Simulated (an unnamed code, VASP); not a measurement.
## One calculation of Li2NbO3, two programs

```
Li Nb O
1.0
     2.71944    1.57007    2.62712
    -2.71944    1.57007    2.62712
     0.00000   -3.14014    2.62712
Li Nb O
2 1 3
Direct
  0.17985 0.17985 0.17985
  0.82015 0.82015 0.82015
  0.50000 0.50000 0.50000
  0.50000 0.00000 0.50000
  0.00000 0.50000 0.50000
  0.50000 0.50000 0.00000
```

Change from the starting cell: species swapped into the Er2Fe3Cu type (R-3m, No. 166).

Alike in both runs: functional PBE; k mesh 12 × 12 × 12; occupations gaussian, width 0.1 eV; no spin polarisation.

The unnamed code relaxed the structure, and its values are those at the end. VASP's run is a single point on that final structure, the one shown.

```csv
,VASP,unnamed code
version,VASP 6.6.1,unnamed code
potentials or method,"VASP PAW PBE potentials, release 64 (Li_sv, Nb_sv, O), cutoff 520 eV","scalar-relativistic, plane waves, PAW"
valence electrons in the cell,37,37
```

```csv
,VASP,unnamed code,unnamed code less VASP
gap on the k mesh at the Fermi level (eV),none,none,-
rms of the force components (eV/Å),0.007,0.000,-0.0072
```

A gap of «none» marks a metal or a gap that the smearing closes. With one functional, cell and mesh, what is left measures potentials, basis and numerics.

Noted on VASP's run: the cutoff is short for stress, so the pressure is rough.

Time and hardware:

|  | unnamed code | VASP |
| --- | --- | --- |
| wall time | 65 s | not given |
| run on | 1 thread | 1 core |
| processor | AMD EPYC (Zen 3) | Intel Xeon 8259CL |
| launch command | `dft run input.yaml --threads 1 --pin off --max-ram 2560MiB --backend cpu --events-out ev --progress --plain --runs-dir out` | `mpirun -np 1 vasp_std > vasp.out` |

Each time is that of a single run on a shared host, so it is rough. The unnamed code's time covers its whole relaxation, of 2 steps. The unnamed code was a development build.
